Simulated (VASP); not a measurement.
Ru8N: single point with PBE+D3(BJ)

System: Ru8N, a slab with vacuum.

```
Ru N
1.0
     5.39519    0.00000    0.00000
    -2.69759    4.67237    0.00000
     0.00000    0.00000   25.03831
Ru N
16 2
Direct
  0.33333 0.16667 0.15976
  0.33333 0.66667 0.15976
  0.83333 0.16667 0.15976
  0.83333 0.66667 0.15976
  0.16667 0.33333 0.24494
  0.16667 0.83333 0.24494
  0.66667 0.33333 0.24494
  0.66667 0.83333 0.24494
  0.33333 0.16667 0.32997
  0.33333 0.66667 0.32997
  0.83333 0.16667 0.32997
  0.83333 0.66667 0.32997
  0.16667 0.33333 0.41290
  0.16667 0.83333 0.41290
  0.66667 0.33333 0.41290
  0.66667 0.83333 0.41290
  0.16667 0.58333 0.53272
  0.16667 0.58333 0.57665
```

| Quantity | Value |
| --- | --- |
| Program | VASP 6.6.1 |
| Task | single point |
| Functional | PBE |
| Dispersion | D3(BJ) |
| Potentials or basis | VASP PAW PBE potentials, release 64 (Ru_pv, N) |
| Cutoff | 520 eV |
| k mesh | 6 × 6 × 1 |
| Occupations | gaussian, width 0.1 eV |
| Spin | no spin polarisation |
| Dipole correction | yes |
| Further INCAR settings | ALGO = Normal; EDIFF = 1e-06; NBANDS = 132; NELMDL = -8 |

```
Largest force              : 2.283 eV/Å
Band gap on the k mesh     : zero (bands 117 and 118 overlap by 1.25 eV)
Dispersion energy per atom : -0.421 eV
```

Forces in eV/Å, atoms in the order of the input:
```
Ru   0.012  0.007  0.508
Ru  -0.003 -0.002  0.533
Ru  -0.011  0.010  0.510
Ru   0.003 -0.015  0.510
Ru  -0.004 -0.005 -0.529
Ru  -0.007  0.000 -0.529
Ru   0.008  0.005 -0.518
Ru   0.005  0.003 -0.536
Ru   0.019  0.011  0.170
Ru   0.026  0.015 -0.082
Ru  -0.035 -0.009 -0.050
Ru  -0.025 -0.026 -0.050
Ru   0.043 -0.060  0.001
Ru  -0.030  0.067  0.001
Ru  -0.054 -0.031 -0.028
Ru   0.055  0.032 -0.044
N   -0.001 -0.001 -2.153
N    0.000  0.000  2.283
```

Levels at points of the mesh, in eV from the Fermi level:
| k point | band 115 | band 116 | band 117 | band 118 | band 119 | band 120 |
| --- | --- | --- | --- | --- | --- | --- |
| (0.00, 0.00, 0.00) | 0.26 | 0.99 | 0.99 | 1.04 | 1.07 | 1.08 |
| (0.50, 0.00, 0.00) | -0.62 | -0.57 | -0.57 | -0.08 | -0.07 | -0.02 |
| (0.00, 0.50, 0.00) | -0.62 | -0.57 | -0.57 | -0.08 | -0.07 | -0.03 |

It took 120 min on 1 thread of Intel(R) Xeon(R) Platinum 8259CL CPU @ 2.50GHz (Skylake/Cascade Lake), on a shared host, peak memory 1.1 GiB.

Caveat: the standard files for N, O and F lose accuracy on very short bonds.
